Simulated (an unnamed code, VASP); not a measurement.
# Two plane-wave programs on Ni

```
CELL_PARAMETERS angstrom
1.73089 -1.72756 0.00000
1.73089 1.72756 0.00000
0.00000 0.00000 6.93121
ATOMIC_POSITIONS crystal
Ni 0.75003 0.24997 0.12500
Ni 0.74997 0.25003 0.62500
Ni 0.24997 0.75003 0.87500
Ni 0.25003 0.74997 0.37500
```

Alike in both runs: functional PBEsol; k mesh 6 × 6 × 4; occupations gaussian, width 0.1 eV; collinear spin.

The unnamed code relaxed the structure, and its values are those at the end. VASP's run is a single point on that final structure, the one shown.

|  | VASP | unnamed code |
| --- | --- | --- |
| version | VASP 6.6.1 | unnamed code |
| potentials or method | VASP PAW PBE potentials, release 64 (Ni) | scalar-relativistic, plane waves, PAW |
| plane-wave cutoff (eV) | 520 | 420 |
| valence electrons in the cell | 40 | 72 |

|  | VASP | unnamed code | unnamed code less VASP |
| --- | --- | --- | --- |
| gap on the k mesh at the Fermi level (eV) | none | none | - |
| pressure (GPa) | 0.0 | 0.1 | +0.11 |
| net moment per atom (μB) | 0.62 | 0.63 | +0.012 |
| size of the moment on the site where the two differ most (μB) | 0.62 | 0.67 | +0.042 |

VASP's potentials were made for PBE, not for PBEsol. Site moments also hang on the region over which each program counts them. A gap of «none» marks a metal or a gap that the smearing closes. VASP's potentials hold 40 valence electrons a cell and the unnamed code's 72, so a difference there can come from the potentials and not from the codes.

The k mesh is coarse, so the values compare programs but aren't converged.
